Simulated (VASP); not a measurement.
# Ni5C2 in VASP: single point with r2SCAN+rVV10

Aim: the single point of Ni5C2 with r2SCAN+rVV10.

Program: VASP 6.6.1. These are calculated values, not measurements. Logs are shortened: lines on timing, memory, paths and dates and some standing lists are left out, and cuts for length are marked.

### Step 1. The cell of the first run

The cell holds a slab with vacuum, 7 atoms: a = 2.492 Å, b = 2.492 Å, c = 24.336 Å, α = 90.00°, β = 90.00°, γ = 120.00°.

### Step 2. Single point, r2SCAN+rVV10, collinear spin, ferromagnetic start

The input, INCAR:

```
SYSTEM = Ni5C2
PREC     = Accurate       ! precision mode
ENCUT    = 520            ! plane-wave cutoff, eV
EDIFF    = 1E-6           ! SCF threshold, eV
ISMEAR   = -1             ! smearing method
SIGMA    = 0.05           ! smearing width, eV
LREAL    = .FALSE.        ! projectors in reciprocal space
LASPH    = .TRUE.         ! aspherical terms in the spheres
NELM     = 120            ! most SCF steps
ALGO     = Normal         ! electronic algorithm
ISIF     = 2              ! what is computed and relaxed
LWAVE    = .FALSE.        ! write WAVECAR
LCHARG   = .FALSE.        ! write CHGCAR
ISPIN    = 2              ! spin polarisation
MAGMOM   = 1 1 1 1 1 0 0  ! initial moments
LORBIT   = 11             ! projections on sites
LMAXMIX  = 4              ! l up to which the mixer works
METAGGA  = R2SCAN         ! meta-GGA
LMIXTAU  = .TRUE.       
LUSE_VDW = .TRUE.       
IVDW_NL  = 2            
BPARAM   = 11.95        
CPARAM   = 0.0093
```

The input, KPOINTS:

```
regular mesh
0
G
  12 12 1
  0 0 0
```

The input, POSCAR:

```
Ni5C2
1.0
    2.4920000000      0.0000000000      0.0000000000
   -1.2460000000      2.1581353062      0.0000000000
    0.0000000000      0.0000000000     24.3360000000
Ni C
5 2
Direct
    0.0000000000      0.0000000000      0.2670940171
    0.3333333333      0.6666666667      0.3506738988
    0.6666666667      0.3333333333      0.4342537804
    0.0000000000      0.0000000000      0.5178336621
    0.3333333333      0.6666666667      0.6014135437
    0.3333333333      0.6666666667      0.7329059829
    0.6666666667      0.3333333333      0.7329059829
```

Potentials or basis: VASP PAW PBE potentials, release 64 (Ni, C).

Run with:

```bash
$ cat potpaw_PBE.64/Ni/POTCAR potpaw_PBE.64/C/POTCAR > POTCAR
$ mpirun -np 1 vasp_std > vasp.out
```

OUTCAR:

```text
SYSTEM = Ni5C2
   PREC = Accurate
   ENCUT = 520
   EDIFF = 1E-6
   ISMEAR = -1
   LREAL = .FALSE.
   LASPH = .TRUE.
   NELM = 120
   ISIF = 2
   ISPIN = 2
   LORBIT = 11
   METAGGA = R2SCAN
   IVDW_NL = 2
   BPARAM = 11.95

 ion  position               nearest neighbor table
   1  0.000  0.000  0.267-   2 2.49   2 2.49   2 2.49
   2  0.333  0.667  0.351-   3 2.49   3 2.49   3 2.49   1 2.49   1 2.49   1 2.49
   3  0.667  0.333  0.434-   2 2.49   2 2.49   2 2.49   4 2.49   4 2.49   4 2.49
   4  0.000  0.000  0.518-   5 2.49   5 2.49   5 2.49   3 2.49   3 2.49   3 2.49
   5  0.333  0.667  0.601-   4 2.49   4 2.49   4 2.49
   6  0.333  0.667  0.733-   7 1.44   7 1.44   7 1.44
   7  0.667  0.333  0.733-   6 1.44   6 1.44   6 1.44

  LATTYP: Found a hexagonal cell.
 ALAT       =     2.4920000000
 C/A-ratio  =     9.7656500803

  Lattice vectors:

 A1 = (   2.4920000000,   0.0000000000,   0.0000000000)
 A2 = (  -1.2460000000,   2.1581353062,   0.0000000000)
 A3 = (   0.0000000000,   0.0000000000,  24.3360000000)

Analysis of symmetry for initial positions (statically):
=====================================================================
 Subroutine PRICEL returns:
 Original cell was already a primitive cell.

 Routine SETGRP: Setting up the symmetry group for a
 hexagonal supercell.

 Subroutine GETGRP returns: Found  6 space group operations
 (whereof  6 operations were pure point group operations)
 out of a pool of 24 trial point group operations.

The static configuration has the point symmetry C_3v.

Analysis of symmetry for dynamics (positions and initial velocities):
=====================================================================
 Subroutine PRICEL returns:
 Original cell was already a primitive cell.

 Routine SETGRP: Setting up the symmetry group for a
 hexagonal supercell.

 Subroutine GETGRP returns: Found  6 space group operations
 (whereof  6 operations were pure point group operations)
 out of a pool of 24 trial point group operations.

The dynamic configuration has the point symmetry C_3v.

Analysis of structural, dynamic, and magnetic symmetry:
=====================================================================
 Subroutine PRICEL returns:
 Original cell was already a primitive cell.

 Routine SETGRP: Setting up the symmetry group for a
 hexagonal supercell.

 Subroutine GETGRP returns: Found  6 space group operations
 (whereof  6 operations were pure point group operations)
 out of a pool of 24 trial point group operations.

The overall configuration has the point symmetry C_3v.

 Subroutine INISYM returns: Found  6 space group operations
 (whereof  6 operations are pure point group operations),
 and found     1 'primitive' translations

----------------------------------------------------------------------------------------

                                     Primitive cell

  volume of cell :     130.8808

  direct lattice vectors                    reciprocal lattice vectors
     2.492000000  0.000000000  0.000000000     0.401284109  0.231681488  0.000000000
    -1.246000000  2.158135306  0.000000000     0.000000000  0.463362977  0.000000000
     0.000000000  0.000000000 24.336000000     0.000000000  0.000000000  0.041091387

  length of vectors
     2.492000000  2.492000000 24.336000000     0.463362977  0.463362977  0.041091387

  position of ions in fractional coordinates (direct lattice)
     0.000000000  0.000000000  0.267094017
     0.333333333  0.666666667  0.350673899
     0.666666667  0.333333333  0.434253780
     0.000000000  0.000000000  0.517833662
     0.333333333  0.666666667  0.601413544
     0.333333333  0.666666667  0.732905983
     0.666666667  0.333333333  0.732905983

  ion indices of the primitive-cell ions
   primitive index   ion index
                 1           1
                 2           2
                 3           3
                 4           4
                 5           5
                 6           6
[... 33 lines left out ...]
  0.250000 -0.000000  0.000000      6.000000
  0.333333  0.000000  0.000000      6.000000
  0.416667  0.000000  0.000000      6.000000
[... 11 lines left out ...]
  0.333333  0.250000  0.000000     12.000000
  0.333333  0.333333  0.000000      2.000000
   k-points           NKPTS =     19   k-points in BZ     NKDIM =     19   number of bands    NBANDS=     37
   number of dos      NEDOS =    301   number of ions     NIONS =      7
   total plane-waves  NPLWV =  76800
   dimension x,y,z NGX =    20 NGY =   20 NGZ =  192
   dimension x,y,z NGXF=    40 NGYF=   40 NGZF=  384
   ions per type =               5   2
   NGX,Y,Z   is equivalent  to a cutoff of  13.34, 13.34, 13.12 a.u.
   NGXF,Y,Z  is equivalent  to a cutoff of  26.68, 26.68, 26.23 a.u.
 SYSTEM =  Ni5C2
   PREC   = accura    normal or accurate (medium, high low for compatibility)
   ISTART =      0    job   : 0-new  1-cont  2-samecut
   ICHARG =      2    charge: 1-file 2-atom 10-const
   ISPIN  =      2    spin polarized calculation?
   LNONCOLLINEAR =      F non collinear calculations
   LSORBIT =      F    spin-orbit coupling
   LASPH  =      T    aspherical Exc in radial PAW
   ENCUT  =  520.0 eV  38.22 Ry    6.18 a.u.   4.63  4.63 45.25*2*pi/ulx,y,z
   NELM   =    120;   NELMIN=  2; NELMDL= -5     # of ELM steps
   EDIFF  = 0.1E-05   stopping-criterion for ELM
   LREAL  =      F    real-space projection
   EDIFFG = 0.1E-04   stopping-criterion for IOM
   NSW    =      0    number of steps for IOM
   IBRION =     -1    ionic relax: 0-MD 1-quasi-New 2-CG
   NFREE  =      0    steps in history (QN), initial steepest desc. (CG)
   ISIF   =      2    stress and relaxation
   ISYM   =      2    0-nonsym 1-usesym 2-fastsym
   POTIM  = 0.5000    time-step for ionic-motion
   TEBEG  =    0.0;   TEEND  =   0.0 temperature during run
   PSTRESS=    0.0 pullay stress
   NELECT =      58.0000    total number of electrons
   NUPDOWN=      -1.0000    fix difference up-down
   EMIN   =  10.00;   EMAX   =-10.00  energy-range for DOS
   EFERMI =   0.00;   METHOD = LEGACY
   ISMEAR =    -1;   SIGMA  =   0.05  broadening in eV -4-tet -1-fermi 0-gaus
   EFERMI_NEDOS =   21; number of points for ismear=-14 and -15
   IALGO  =     38    algorithm
   IMIX   =      4    mixing-type and parameters
     AMIX     =   0.40;   BMIX     =  1.00
     AMIX_MAG =   1.60;   BMIX_MAG =  1.00
  volume/ion in A,a.u.               =      18.70       126.18
  Fermi-wavevector in a.u.,A,eV,Ry     =   1.248127  2.358618 21.195450  1.557822
  Thomas-Fermi vector in A             =   2.382228
   LORBIT       =     11    0 simple, 1 ext, 2 COOP (PROOUT), +10 PAW based schemes
   METAGGA = R2SCAN    functional components
   LHFCALC =     F    Hartree Fock is set to
   AEXX    =    0.0000 exact exchange contribution
   IVDW_NL    =     2    kernel type
   BPARAM     =11.9500
   IVDW    =     0    specifies the selected vdW correction
   LEPSILON=     F    determine dielectric tensor
   LRPA    =     F    only Hartree local field effects (RPA)
 spin polarized calculation
  energy-cutoff  :      520.00
  volume of cell :      130.88
 maximum number of plane-waves:      3561
 NGX is ok and might be reduce to    20
   NGX =  9   NGY =  9   NGZ = 91

 number of electron      58.0000008 magnetization       3.8478207

 Free energy of the ion-electron system (eV)
  ---------------------------------------------------
  ext. energy  EPLUGINS =         0.00000000
  ---------------------------------------------------
  free energy    TOTEN  =       -76.58386581 eV

  energy without entropy =      -76.54173979  energy(sigma->0) =      -76.56280280

 E-fermi :   2.5051     XC(G=0):  -8.1755

 val. band max:        2.5048867356   @ k =   0.3333   0.0000   0.0000
 cond. band min:       2.5069491963   @ k =   0.0833  -0.0000   0.0000
 fundamental gap:      0.0020624607
 Fermi energy:         2.5050995570

 spin component 1

 k-point     1 :       0.0000    0.0000    0.0000
  band No.  band energies     occupation
      1     -18.1412      1.00000
      2      -6.5820      1.00000
      3      -5.8405      1.00000
      4      -5.4762      1.00000
      5      -4.2054      1.00000
      6      -3.1183      1.00000
[... 749 lines left out ...]
     36       8.3121      0.00000
     37       9.4729      0.00000
 Fermi energy:         2.5050995570

 spin component 2

 k-point     1 :       0.0000    0.0000    0.0000
  band No.  band energies     occupation
      1     -18.1360      1.00000
      2      -6.8522      1.00000
      3      -5.9967      1.00000
      4      -5.5785      1.00000
      5      -4.3602      1.00000
      6      -2.9904      1.00000
[... 749 lines left out ...]
     36       8.6246      0.00000
     37       9.8568      0.00000

------------------------ aborting loop because EDIFF is reached ----------------------------------------

  FORCE on cell =-STRESS in cart. coord.  units (eV):
  Direction    XX          YY          ZZ          XY          YZ          ZX
  --------------------------------------------------------------------------------------
  -------------------------------------------------------------------------------------
  Total       -5.9791203     -5.9791203     -2.8980945      0.0000000      0.0000000      0.0000000
  in kB      -73.1934077    -73.1934077    -35.4770269      0.0000000      0.0000000      0.0000000
  external PRESSURE =     -60.6212808 kB  Pullay stress =       0.0000000 kB

 VOLUME and BASIS-vectors are now :
 -----------------------------------------------------------------------------
  energy-cutoff  :      520.00
  volume of cell :      130.88
      direct lattice vectors                 reciprocal lattice vectors
     2.492000000  0.000000000  0.000000000     0.401284109  0.231681488  0.000000000
    -1.246000000  2.158135306  0.000000000     0.000000000  0.463362977  0.000000000
     0.000000000  0.000000000 24.336000000     0.000000000  0.000000000  0.041091387

 POSITION                                       TOTAL-FORCE (eV/Angst)
 -----------------------------------------------------------------------------------
      0.00000      0.00000      6.50000        -0.000000     -0.000000      0.385905
     -0.00000      1.43876      8.53400         0.000000     -0.000000     -0.139278
      1.24600      0.71938     10.56800         0.000000     -0.000000      0.020538
      0.00000      0.00000     12.60200        -0.000000     -0.000000      0.146997
     -0.00000      1.43876     14.63600         0.000000     -0.000000     -0.360569
     -0.00000      1.43876     17.83600        -0.000000      0.000000     -0.045060
      1.24600      0.71938     17.83600        -0.000000     -0.000000     -0.008533
 -----------------------------------------------------------------------------------
    total drift:                                0.000003     -0.000002     -0.018963

  FREE ENERGIE OF THE ION-ELECTRON SYSTEM (eV)
  ---------------------------------------------------
  free  energy   TOTEN  =       -76.5838658117 eV

  energy  without entropy=      -76.5417397859  energy(sigma->0) =      -76.56280280

 total charge

# of ion       s       p       d       tot
------------------------------------------
    1        0.504   0.399   8.294   9.197
    2        0.510   0.516   8.290   9.316
    3        0.511   0.512   8.323   9.346
    4        0.509   0.516   8.290   9.315
    5        0.504   0.400   8.304   9.207
    6        0.867   1.744   0.000   2.612
    7        0.868   1.740   0.000   2.608
--------------------------------------------------
tot          4.274   5.827  41.500  51.601

 magnetization (x)

# of ion       s       p       d       tot
------------------------------------------
    1       -0.007  -0.038   0.857   0.812
    2       -0.006  -0.046   0.875   0.823
    3       -0.014  -0.049   0.756   0.693
    4       -0.006  -0.046   0.878   0.825
    5       -0.006  -0.038   0.844   0.800
    6       -0.001  -0.005   0.000  -0.006
    7        0.001   0.009   0.000   0.010
--------------------------------------------------
tot         -0.039  -0.214   4.210   3.957
```

Wall time 28 min (1 thread of Intel Xeon 6975P-C (Granite Rapids), shared host); peak memory 0.74 GiB.

Results:

```
Free energy                                           : -76.5839 eV
Largest force                                         : 0.386 eV/Å
Net moment                                            : 3.85 μB per cell
Site moments                                          : Ni +0.81, +0.82, +0.69, +0.80 (each value once); C -0.01, +0.01 μB
Valence electrons inside the program's atomic spheres : Ni 9.20, 9.32, 9.35, 9.31, 9.21; C 2.61
```

Forces in eV/Å, atoms in the order of the input:
```
Ni   0.000  0.000  0.386
Ni   0.000  0.000 -0.139
Ni   0.000  0.000  0.021
Ni   0.000  0.000  0.147
Ni   0.000  0.000 -0.361
C    0.000  0.000 -0.045
C    0.000  0.000 -0.009
```

Caveat: the PAW data sets were made with another functional, which shifts forces and pressure a little.
